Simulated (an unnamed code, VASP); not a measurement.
**Pd: VASP beside the unnamed code**

```
Pd
1.0
     4.66866    0.00000    0.00000
    -2.33433    4.04317    0.00000
     0.00000    0.00000    2.76040
Pd
3
Direct
  0.00000 0.00000 0.00000
  0.33333 0.66667 0.50000
  0.66667 0.33333 0.50000
```

Alike in both runs: task single point; functional BLYP; k mesh 9 × 9 × 13; occupations fermi-dirac, width 0.05 eV; collinear spin.

|  | VASP | unnamed code |
| --- | --- | --- |
| version | VASP 6.6.1 | unnamed code |
| potentials or method | VASP PAW PBE potentials, release 64 (Pd) | plane waves (420 eV) with PAW, scalar-relativistic |
| plane-wave cutoff (eV) | 500 | 420 |
| valence electrons in the cell | 30 | 54 |

|  | VASP | unnamed code | unnamed code less VASP |
| --- | --- | --- | --- |
| pressure (GPa) | -4.1 | -4.3 | -0.23 |
| traceless stress, the component that is largest in VASP (GPa) | 0.24 | 0.19 | -0.051 |
| net moment per atom (μB) | 0.14 | 0.15 | +0.001 |
| size of the moment on the site where the two differ most (μB) | 0.14 | 0.14 | +0.003 |

VASP's potentials were made for PBE, not for BLYP. Site moments also hang on the region over which each program counts them. VASP's potentials hold 30 valence electrons a cell and the unnamed code's 54, so a difference there can come from the potentials and not from the codes.
